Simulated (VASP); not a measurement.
Crystal: Ti.

```
Ti
1.0
     5.87871    0.00000    0.00000
    -2.93936    5.09112    0.00000
     0.00000    0.00000    9.29704
Ti
16
Direct
  0.16667 0.33333 0.12500
  0.33333 0.16667 0.37500
  0.16667 0.33333 0.62500
  0.33333 0.16667 0.87500
  0.16667 0.83333 0.12500
  0.33333 0.66667 0.37500
  0.16667 0.83333 0.62500
  0.33333 0.66667 0.87500
  0.66667 0.33333 0.12500
  0.83333 0.16667 0.37500
  0.66667 0.33333 0.62500
  0.83333 0.16667 0.87500
  0.66667 0.83333 0.12500
  0.83333 0.66667 0.37500
  0.66667 0.83333 0.62500
  0.83333 0.66667 0.87500
```

Base run:

```yaml
Program: VASP 6.6.1
Functional: PBEsol
Potentials_or_basis: VASP PAW PBE potentials, release 64 (Ti_sv)
Cutoff: 500 eV
k_mesh: 4 × 4 × 2
Occupations: methfessel-paxton, width 0.1 eV
Spin: no spin polarisation
```

Its results: band gap on the k mesh zero (bands 96 and 97 overlap by 0.84 eV); pressure -4.9 GPa.

Q: The run is repeated on the same cell with these changes: functional from PBEsol to LDA; potentials or basis from VASP PAW PBE potentials, release 64 (Ti_sv) to VASP PAW LDA potentials, release 64 (Ti_sv). What comes out?

A: Band gap on the k mesh zero (bands 96 and 97 overlap by 0.78 eV); pressure -8.9 GPa.

Caveats: the cell stands under tension; the PAW data sets were made with another functional, which shifts forces and pressure a little (at least some runs).

Wall times with 16 atoms in the input: PBEsol single point, 7.1 min; LDA single point, 8.2 min. They ran on one MPI rank of virtual AMD Turin. Launch command: `mpirun -np 1 vasp_std > vasp.out`. This isn't a like-for-like benchmark. The hosts were shared with other jobs, which can slow a run.
